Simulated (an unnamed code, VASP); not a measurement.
**One calculation of Sb2P3H, two programs**

The input INCAR:

```
PREC = Accurate
ENCUT = 600
EDIFF = 1E-7
ISMEAR = 0
SIGMA = 0.1
LREAL = F
LASPH = T
NELM = 60
ALGO = Normal
ISIF = 3
LWAVE = F
LCHARG = F
GGA = PE
IBRION = 2
NSW = 90
EDIFFG = -0.04
```

The input KPOINTS:

```
regular mesh
0
Gamma
  4 4 2
```

POSCAR

```
Sb2P3H
1.0
    3.7737904900      0.0000000000      0.0000000000
    0.0000000000      3.7737904900      0.0000000000
    0.0000000000      0.0000000000      9.3931993700
Sb H P
2 1 3
Direct
    0.5000000000      0.5000000000      0.1864259300
    0.5000000000      0.5000000000      0.8135740700
    0.5000000000      0.5000000000      0.5000000000
    0.0000000000      0.5000000000      0.1636321100
    0.5000000000      0.0000000000      0.8363678900
    0.0000000000      0.0000000000      0.0000000000
```

Input for the unnamed code:

```yaml
crystal:
  lattice:
    - [3.77379049, 0.0, 0.0]
    - [0.0, 3.77379049, 0.0]
    - [0.0, 0.0, 9.39319937]
  atoms:
    - { symbol: Sb, position: [0.5, 0.5, 0.18642593] }
    - { symbol: Sb, position: [0.5, 0.5, 0.81357407] }
    - { symbol: H, position: [0.5, 0.5, 0.5] }
    - { symbol: P, position: [0.0, 0.5, 0.16363211] }
    - { symbol: P, position: [0.5, 0.0, 0.83636789] }
    - { symbol: P, position: [0.0, 0.0, 0.0] }
basis:
  ecutwfc: 420
kpoints:
  mp_grid: { grid: [4, 4, 2] }
hamiltonian:
  xc: pbe
scf:
  occupations: { method: gaussian, width: 0.1 }
  lower_state_search: "off"
output:
  forces: true
  stress: true
  eigenvalues: true
relax:
  adjacent_minimum: "off"
  f_tol: 0.04
  max_steps: 70
  cell: { stress_tol: 0.4 }
```

Alike in both runs: task relaxation of cell and atoms; functional PBE; k mesh 4 × 4 × 2; occupations gaussian, width 0.1 eV; no spin polarisation.

|  | VASP | unnamed code |
| --- | --- | --- |
| version | VASP 6.6.1 | unnamed code |
| potentials or method | VASP PAW PBE potentials, release 64 (Sb, H, P), cutoff 600 eV | scalar-relativistic, plane waves, PAW |
| valence electrons in the cell | 26 | 46 |

The unnamed code gave:

| Quantity | Value |
| --- | --- |
| gap on the k mesh at the Fermi level, each at its own relaxed structure (eV) | none |
| relaxed volume (Å³/atom) | 21.22 |
| relaxed length of the cell vector where the two differ most in proportion (Å) | 11.964 |

Q: Which values does VASP return?

A: gap on the k mesh at the Fermi level, each at its own relaxed structure (eV): none; relaxed volume (Å³/atom): 26.63; relaxed length of the cell vector where the two differ most in proportion (Å): 7.023.

A gap of «none» marks a metal or a gap that the smearing closes. One of these differences is far larger than is usual between the two programs; its cause wasn't traced. VASP's potentials hold 26 valence electrons a cell and the unnamed code's 46, so a difference there can come from the potentials and not from the codes.

The k mesh is coarse, so the values compare programs but aren't converged. Spin-orbit coupling is off throughout. Noted on VASP's run: the volume moved by over 15 %.

Run times:

|  | unnamed code | VASP |
| --- | --- | --- |
| wall time | 213 s | not given |
| run on | 1 thread | 1 core |
| processor | Arm Neoverse N1 | Intel Xeon Platinum 8259CL (Skylake/Cascade Lake) |
| launch command | `dft run input.yaml --threads 1 --pin off --max-ram 2560MiB --backend cpu --events-out ev --progress --plain --runs-dir out` | `mpirun -np 1 vasp_std > vasp.out` |

Each time is that of a single run on a host shared with other jobs, which can slow it. The unnamed code's time covers its whole relaxation, of 24 steps. The unnamed code was a development build.
